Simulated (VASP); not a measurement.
# K12Be4F19 (a cell with a defect) in VASP: single point with PBEsol

Aim: the single point of K12Be4F19 (a cell with a defect) with PBEsol.

Everything below comes from runs of VASP 6.6.1. Logs are shortened: lines on timing, memory, paths and dates and some standing lists are left out, and cuts for length are marked.

### Step 1. The cell of the first run

The cell holds a defect, 35 atoms: a = 7.146 Å, b = 7.146 Å, c = 10.803 Å, α = 90.00°, β = 90.00°, γ = 90.00°.

### Step 2. Single point, PBEsol

INCAR

```
PREC = Accurate
ENCUT = 520
EDIFF = 1E-6
ISMEAR = -1
SIGMA = 0.05
LREAL = Auto
LASPH = True
NELM = 120
ALGO = Normal
ISIF = 2
LWAVE = False
LCHARG = True
GGA = PS
LELF = True
LVHAR = True
NBANDS = 148
NELECT = 248.0
GGA_COMPAT = False
```

KPOINTS

```
Automatic mesh
0
Gamma
  1 1 1
```

POSCAR

```
K12Be4F19
1.0
    7.1459640000      0.0000000000      0.0000000000
    0.0000000000      7.1459640000      0.0000000000
    0.0000000000      0.0000000000     10.8029430000
K Be F
12 4 19
Direct
    0.7233033920      0.2536956525      0.0005924312
    0.2291923105      0.2512327238      0.0405537639
    0.7549716175      0.3003233713      0.4903293482
    0.3086917314      0.1893096579      0.5151003759
   -0.0680663938      0.0898409228      0.7520172975
   -0.0400085979     -0.1083968517      0.2359079373
    0.1873365161      0.7057970065      0.5032239826
    0.7398022156      0.7534322871      0.5051216136
    0.3001554444      0.8009556163      0.0037489784
    0.8243394453      0.7394523678     -0.0275850757
    0.4461679348      0.4849590622      0.2627617308
    0.5674391867      0.5263950392      0.7937651805
   -0.0032885696      0.4516955305      0.2481175731
    0.4694817942      0.0102015627      0.2466550087
    0.4434111339      0.0105234227      0.7576176233
    0.0578088555      0.5108617956      0.7562939099
    0.1458865452      0.3796828531      0.3363435316
    0.6250521273      1.0044690961      0.1437663792
    0.5559082022      0.1386376981      0.3506914736
    0.3678859843      0.8395508290      0.2845243190
    0.0089001288      0.0183180324      0.4386675001
    0.0147915663     -0.0155052558     -0.0369621500
    0.0751753018      0.5677890345      0.1270394558
    0.8928116626      0.2963910817      0.1876433116
    0.8540765109      0.5937057617      0.2984834781
    0.6093229689      0.8427414412      0.7424458317
    0.1427379147      0.3423470927      0.6724834149
    0.1802835839      0.6278089282      0.8340042153
    0.9188823229      0.4357984451      0.8666897530
    0.5475818238      0.5433276742      0.0398965356
    0.5243379340      0.5203496687      0.4822852439
    0.5451608768      0.1913527692      0.6887567582
    0.2925567495      0.9364166962      0.6754918544
    0.9484794494      0.6013464384      0.6524333230
    0.4460000078      0.0446965588      0.8916181452
```

Potentials or basis: VASP PAW PBE potentials, release 64 (K_sv, Be, F).

Started as:

```console
$ cat potpaw_PBE.64/K_sv/POTCAR potpaw_PBE.64/Be/POTCAR potpaw_PBE.64/F/POTCAR > POTCAR
$ mpirun -np 1 vasp_gam > vasp.out
```

OUTCAR:

```text
PREC = Accurate
   ENCUT = 520
   EDIFF = 1E-6
   ISMEAR = -1
   LREAL = Auto
   LASPH = True
   NELM = 120
   ISIF = 2
   GGA = PS
   NELECT = 248.0

 ion  position               nearest neighbor table
   1  0.723  0.254  0.001-  24 2.38  29 2.40  30 2.46  18 2.46  35 2.75  12 3.17   5 3.29   2 3.56
                            10 3.56   2 3.64  10 3.76
   2  0.229  0.251  0.041-  22 2.58  35 2.68  23 2.68   9 3.28  11 3.31   1 3.56   1 3.64
   3  0.755  0.300  0.490-  31 2.28  19 2.37  32 2.73  21 2.77   8 3.24   4 3.30   5 3.44  11 3.56

   4  0.309  0.189  0.515-  27 2.34  33 2.51  32 2.52  19 2.53  21 2.60  17 2.63  31 2.85  15 3.07
                             3 3.30   7 3.56  11 3.59   5 3.78   7 3.79
   5  0.932  0.090  0.752-  22 2.47  27 2.50  29 2.77   1 3.29   3 3.44  10 3.54   4 3.78
   6  0.960  0.892  0.236-  25 2.36  21 2.40  18 2.71  23 2.72  10 3.20   8 3.45   9 3.55   7 3.57

   7  0.187  0.706  0.503-  34 2.46  33 2.60  21 2.66  31 2.76  20 2.86   8 3.22  11 3.56   4 3.56
                             6 3.57   4 3.79
   8  0.740  0.753  0.505-  31 2.28  34 2.44  25 2.64  21 2.79  26 2.80   7 3.22   3 3.24   6 3.45
                            12 3.72
   9  0.300  0.801  0.004-  35 2.36  28 2.37  22 2.46  30 2.58  23 2.67   2 3.28  10 3.45   6 3.55
                            12 3.56  11 3.74  10 3.79
  10  0.824  0.739  0.972-  22 2.22  30 2.53  29 2.54  23 2.74  12 3.07   6 3.20   9 3.45   5 3.54
                             1 3.56   1 3.76   9 3.79
  11  0.446  0.485  0.263-  17 2.41  31 2.45  30 2.55  20 2.61  19 2.76   2 3.31   3 3.56   7 3.56
                             4 3.59   9 3.74
  12  0.567  0.526  0.794-  26 2.35  32 2.65  30 2.67  29 2.71  10 3.07   1 3.17   9 3.56   8 3.72

  13  0.997  0.452  0.248-  24 1.49  17 1.52  25 1.54  23 1.65
  14  0.469  0.010  0.247-  20 1.48  18 1.57  19 1.58
  15  0.443  0.011  0.758-  35 1.47  33 1.49  32 1.66  26 1.69   4 3.07
  16  0.058  0.511  0.756-  28 1.47  34 1.51  27 1.62  29 1.64
  17  0.146  0.380  0.336-  13 1.52  11 2.41   4 2.63
  18  0.625  0.004  0.144-  14 1.57   1 2.46   6 2.71
  19  0.556  0.139  0.351-  14 1.58   3 2.37   4 2.53  11 2.76
  20  0.368  0.840  0.285-  14 1.48  11 2.61   7 2.86
  21  0.009  0.018  0.439-   6 2.40   4 2.60   7 2.66   3 2.77   8 2.79
  22  0.015  0.984  0.963-  10 2.22   9 2.46   5 2.47   2 2.58
  23  0.075  0.568  0.127-  13 1.65   9 2.67   2 2.68   6 2.72  10 2.74
  24  0.893  0.296  0.188-  13 1.49   1 2.38
  25  0.854  0.594  0.298-  13 1.54   6 2.36   8 2.64
  26  0.609  0.843  0.742-  15 1.69  12 2.35   8 2.80
  27  0.143  0.342  0.672-  16 1.62   4 2.34   5 2.50
  28  0.180  0.628  0.834-  16 1.47   9 2.37
  29  0.919  0.436  0.867-  16 1.64   1 2.40  10 2.54  12 2.71   5 2.77
  30  0.548  0.543  0.040-   1 2.46  10 2.53  11 2.55   9 2.58  12 2.67
  31  0.524  0.520  0.482-   3 2.28   8 2.28  11 2.45   7 2.76   4 2.85
  32  0.545  0.191  0.689-  15 1.66   4 2.52  12 2.65   3 2.73
  33  0.293  0.936  0.675-  15 1.49   4 2.51   7 2.60
  34  0.948  0.601  0.652-  16 1.51   8 2.44   7 2.46
  35  0.446  0.045  0.892-  15 1.47   9 2.36   2 2.68   1 2.75

  LATTYP: Found a simple tetragonal cell.
 ALAT       =     7.1459640000
 C/A-ratio  =     1.5117544673

  Lattice vectors:

 A1 = (   7.1459640000,   0.0000000000,   0.0000000000)
 A2 = (   0.0000000000,   7.1459640000,   0.0000000000)
 A3 = (   0.0000000000,   0.0000000000,  10.8029430000)

Analysis of symmetry for initial positions (statically):
=====================================================================
 Subroutine PRICEL returns:
 Original cell was already a primitive cell.

 Routine SETGRP: Setting up the symmetry group for a
 simple tetragonal supercell.

 Subroutine GETGRP returns: Found  1 space group operations
 (whereof  1 operations were pure point group operations)
 out of a pool of 16 trial point group operations.

The static configuration has the point symmetry C_1 .

Analysis of symmetry for dynamics (positions and initial velocities):
=====================================================================
 Subroutine PRICEL returns:
 Original cell was already a primitive cell.

 Routine SETGRP: Setting up the symmetry group for a
 simple tetragonal supercell.

 Subroutine GETGRP returns: Found  1 space group operations
 (whereof  1 operations were pure point group operations)
 out of a pool of 16 trial point group operations.

The dynamic configuration has the point symmetry C_1 .

 Subroutine INISYM returns: Found  1 space group operations
 (whereof  1 operations are pure point group operations),
 and found     1 'primitive' translations

----------------------------------------------------------------------------------------

                                     Primitive cell

  volume of cell :     551.6501

  direct lattice vectors                    reciprocal lattice vectors
     7.145964000  0.000000000  0.000000000     0.139939132  0.000000000  0.000000000
     0.000000000  7.145964000  0.000000000     0.000000000  0.139939132  0.000000000
     0.000000000  0.000000000 10.802943000     0.000000000  0.000000000  0.092567368

  length of vectors
     7.145964000  7.145964000 10.802943000     0.139939132  0.139939132  0.092567368

  position of ions in fractional coordinates (direct lattice)
     0.723303392  0.253695652  0.000592431
     0.229192310  0.251232724  0.040553764
     0.754971617  0.300323371  0.490329348
     0.308691731  0.189309658  0.515100376
     0.931933606  0.089840923  0.752017297
     0.959991402  0.891603148  0.235907937
[... 27 lines left out ...]
     0.948479449  0.601346438  0.652433323
     0.446000008  0.044696559  0.891618145

  ion indices of the primitive-cell ions
   primitive index   ion index
                 1           1
                 2           2
                 3           3
                 4           4
                 5           5
                 6           6
[... 27 lines left out ...]
                34          34
                35          35

----------------------------------------------------------------------------------------

 KPOINTS: Automatic mesh

Automatic generation of k-mesh.
 Grid dimensions read from file:
 generate k-points for:    1    1    1

 Generating k-lattice:

  Cartesian coordinates                     Fractional coordinates (reciprocal lattice)
     0.139939132  0.000000000  0.000000000     1.000000000  0.000000000  0.000000000
     0.000000000  0.139939132  0.000000000     0.000000000  1.000000000  0.000000000
     0.000000000  0.000000000  0.092567368     0.000000000  0.000000000  1.000000000

  Length of vectors
     0.139939132  0.139939132  0.092567368

  Shift w.r.t. Gamma in fractional coordinates (k-lattice)
     0.000000000  0.000000000  0.000000000

 Subroutine IBZKPT returns following result:
 ===========================================

 Found      1 irreducible k-points:

 Following reciprocal coordinates:
            Coordinates               Weight
  0.000000  0.000000  0.000000      1.000000
   k-points           NKPTS =      1   k-points in BZ     NKDIM =      1   number of bands    NBANDS=    148
   number of dos      NEDOS =    301   number of ions     NIONS =     35
   total plane-waves  NPLWV = 233280
   dimension x,y,z NGX =    54 NGY =   54 NGZ =   80
   dimension x,y,z NGXF=   108 NGYF=  108 NGZF=  160
   ions per type =              12   4  19
   NGX,Y,Z   is equivalent  to a cutoff of  12.56, 12.56, 12.31 a.u.
   NGXF,Y,Z  is equivalent  to a cutoff of  25.13, 25.13, 24.62 a.u.
 SYSTEM =  unknown system
   PREC   = accura    normal or accurate (medium, high low for compatibility)
   ISTART =      0    job   : 0-new  1-cont  2-samecut
   ICHARG =      2    charge: 1-file 2-atom 10-const
   ISPIN  =      1    spin polarized calculation?
   LNONCOLLINEAR =      F non collinear calculations
   LSORBIT =      F    spin-orbit coupling
   LASPH  =      T    aspherical Exc in radial PAW
   ENCUT  =  520.0 eV  38.22 Ry    6.18 a.u.  13.29 13.29 20.09*2*pi/ulx,y,z
   NELM   =    120;   NELMIN=  2; NELMDL= -5     # of ELM steps
   EDIFF  = 0.1E-05   stopping-criterion for ELM
   LREAL  =      T    real-space projection
   EDIFFG = 0.1E-04   stopping-criterion for IOM
   NSW    =      0    number of steps for IOM
[... 5 lines left out ...]
   TEBEG  =    0.0;   TEEND  =   0.0 temperature during run
   PSTRESS=    0.0 pullay stress
   NELECT =     248.0000    total number of electrons
   NUPDOWN=      -1.0000    fix difference up-down
   EMIN   =  10.00;   EMAX   =-10.00  energy-range for DOS
   EFERMI =   0.00;   METHOD = LEGACY
   ISMEAR =    -1;   SIGMA  =   0.05  broadening in eV -4-tet -1-fermi 0-gaus
   EFERMI_NEDOS =   21; number of points for ismear=-14 and -15
   IALGO  =     38    algorithm
   IMIX   =      4    mixing-type and parameters
     AMIX     =   0.40;   BMIX     =  1.00
     AMIX_MAG =   1.60;   BMIX_MAG =  1.00
  volume/ion in A,a.u.               =      15.76       106.36
  Fermi-wavevector in a.u.,A,eV,Ry     =   1.254115  2.369934 21.399315  1.572805
  Thomas-Fermi vector in A             =   2.387936
   LORBIT       =      0    0 simple, 1 ext, 2 COOP (PROOUT), +10 PAW based schemes
   GGA     = PS    functional components
   LHFCALC =     F    Hartree Fock is set to
   AEXX    =    0.0000 exact exchange contribution
   IVDW    =     0    specifies the selected vdW correction
   LEPSILON=     F    determine dielectric tensor
   LRPA    =     F    only Hartree local field effects (RPA)
 non-spin polarized calculation
  energy-cutoff  :      520.00
  volume of cell :      551.65
 maximum number of plane-waves:      7433
 NGX is ok and might be reduce to    54

 number of electron     247.9999967 magnetization

 Free energy of the ion-electron system (eV)
  ---------------------------------------------------
  ext. energy  EPLUGINS =         0.00000000
  ---------------------------------------------------
  free energy    TOTEN  =      -165.35502731 eV

  energy without entropy =     -165.35502731  energy(sigma->0) =     -165.35502731

 E-fermi :  -0.5788     XC(G=0):  -8.8113

 val. band max:       -1.8387621128   @ k =   0.0000   0.0000   0.0000
 cond. band min:       2.2369997693   @ k =   0.0000   0.0000   0.0000
 fundamental gap:      4.0757618821
 Fermi energy:        -0.5788345734

 k-point     1 :       0.0000    0.0000    0.0000
  band No.  band energies     occupation
      1     -29.6035      2.00000
      2     -28.4808      2.00000
      3     -28.4429      2.00000
      4     -28.4119      2.00000
      5     -28.3687      2.00000
      6     -28.3106      2.00000
[... 128 lines left out ...]
    135       6.8726      0.00000
    136       7.0199      0.00000
 [bands above 136 left out]

------------------------ aborting loop because EDIFF is reached ----------------------------------------

  FORCE on cell =-STRESS in cart. coord.  units (eV):
  Direction    XX          YY          ZZ          XY          YZ          ZX
  --------------------------------------------------------------------------------------
  -------------------------------------------------------------------------------------
  Total        5.4980241     10.4404008      4.7041362      4.4518024     -1.2648289      1.0743638
  in kB       15.9681092     30.3224314     13.6623918     12.9295298     -3.6734880      3.1203133
  external PRESSURE =      19.9843108 kB  Pullay stress =       0.0000000 kB

 VOLUME and BASIS-vectors are now :
 -----------------------------------------------------------------------------
  energy-cutoff  :      520.00
  volume of cell :      551.65
      direct lattice vectors                 reciprocal lattice vectors
     7.145964000  0.000000000  0.000000000     0.139939132  0.000000000  0.000000000
     0.000000000  7.145964000  0.000000000     0.000000000  0.139939132  0.000000000
     0.000000000  0.000000000 10.802943000     0.000000000  0.000000000  0.092567368

 POSITION                                       TOTAL-FORCE (eV/Angst)
 -----------------------------------------------------------------------------------
      5.16870      1.81290      0.00640        -0.020037     -0.421379      0.001255
      1.63780      1.79530      0.43810        -0.509215      0.566484     -0.550586
      5.39500      2.14610      5.29700         1.393102     -0.515321      0.244205
      2.20590      1.35280      5.56460        -0.297676      0.097374     -0.371696
      6.65956      0.64200      8.12400         0.069099     -0.444073     -0.378917
      6.86006      6.37136      2.54850         0.054213      0.905765     -0.362202
[... 27 lines left out ...]
      6.77780      4.29720      7.04820        -0.885174      0.642699      0.013804
      3.18710      0.31940      9.63210        -0.317261      0.981139      1.059749
 -----------------------------------------------------------------------------------
    total drift:                                0.006780     -0.008544      0.022387

  FREE ENERGIE OF THE ION-ELECTRON SYSTEM (eV)
  ---------------------------------------------------
  free  energy   TOTEN  =      -165.3550273051 eV

  energy  without entropy=     -165.3550273050  energy(sigma->0) =     -165.35502731
```

It took 5 min on 1 thread of Intel Xeon 8481C, shared host; peak memory 0.49 GiB.

What came out:

* Free energy: -165.3550 eV
* Largest force: 3.602 eV/Å

Forces in eV/Å, atoms in the order of the input:
```
K   -0.020 -0.421  0.001
K   -0.509  0.566 -0.551
K    1.393 -0.515  0.244
K   -0.298  0.097 -0.372
K    0.069 -0.444 -0.379
K    0.054  0.906 -0.362
K    0.545 -0.038  0.018
K    0.029  1.124  0.159
K    0.119 -0.795  0.476
K   -0.660 -0.901  0.115
K    0.835  0.401 -0.220
K   -0.582 -0.560 -0.477
Be  -0.417  0.601 -0.983
Be   3.329 -0.502  1.279
Be   2.045 -0.384 -1.792
Be  -0.320 -1.166 -0.159
F   -0.030  0.266  0.087
F   -1.992 -0.306  0.610
F   -1.440 -0.910 -1.490
F   -0.398  0.871 -0.568
F   -0.243 -0.387  0.509
F    0.572  1.409  0.474
F    0.736  0.002  0.427
F    0.025 -1.142  0.022
F   -0.317 -0.164  1.131
F    0.183  0.800  0.041
F   -0.176  0.550  1.305
F    1.005  0.210 -0.183
F    0.011 -0.477 -0.967
F   -0.475 -0.197 -0.202
F   -1.275  0.152  0.136
F    0.158 -0.353  0.434
F   -0.754  0.086  0.162
F   -0.885  0.643  0.014
F   -0.317  0.981  1.060
```

Levels at points of the mesh, in eV from the Fermi level:
| k point | band 122 | band 123 | band 124 | band 125 | band 126 | band 127 |
| --- | --- | --- | --- | --- | --- | --- |
| (0.00, 0.00, 0.00) | -1.36 | -1.31 | -1.26 | 2.82 | 4.93 | 5.96 |

Caveat: the k points lie up to 0.88 Å⁻¹ apart, too coarse for converged energies, forces and pressures; the cell carries a net charge on a neutralising background, which shifts energy and pressure; the cell is charged against a uniform background, so pressure and absolute levels hang on convention; the PAW data sets were made with another functional, which shifts forces and pressure a little.
